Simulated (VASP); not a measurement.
Input of a VASP 6.6.1 run:

INCAR

```
PREC = Accurate ; ENCUT = 1340
EDIFF = 1E-6 ; ISMEAR = -1
SIGMA = 0.05 ; LREAL = False
LASPH = True ; NELM = 200
ALGO = Normal ; ISIF = 2
LWAVE = False ; LCHARG = False
ISPIN = 2 ; MAGMOM = 2.5 0
LORBIT = 11 ; LMAXMIX = 4
GGA = PE ; NBANDS = 23
GGA_COMPAT = False
```

Contents of KPOINTS:

```
Automatic mesh
0
Gamma
  11 11 10
```

The input POSCAR:

```
NiO
1.0
    2.7830607900      0.0000000000      0.0000000000
   -1.3915303900      2.4102013400      0.0000000000
    0.0000000000      0.0000000000      2.7161294400
Ni O
1 1
Direct
    0.0000000000      0.0000000000      0.0000000000
    0.6666666667      0.3333333333      0.5000000000
```

Potentials or basis: VASP PAW PBE potentials, release 64 (Ni_sv_GW, O_h).

The run is started by

```sh
$ cat potpaw_PBE.64/Ni_sv_GW/POTCAR potpaw_PBE.64/O_h/POTCAR > POTCAR
$ mpirun -np 1 vasp_std > vasp.out
```

Question: What does it give for the pressure?

Answer: 5.4 GPa.

Question: What does it give for the site moments?

Answer: Ni +1.45; O +0.31 μB.

Question: What does it give for the net moment?

Answer: 1.89 μB per cell.

Stress tensor (GPa, compression positive):
```
6.44 0.00 0.00
0.00 6.44 0.00
0.00 0.00 3.27
```

Caveat: the cell stands under pressure; a cell with one magnetic atom can't hold antiferromagnetic order, which such compounds often take.

Cost: the PBE single point behind this (2 atoms in its input) took 6.9 min of wall time on one MPI rank of Intel Xeon Platinum 8375C (Ice Lake). The host was shared with other jobs, which can slow a run.
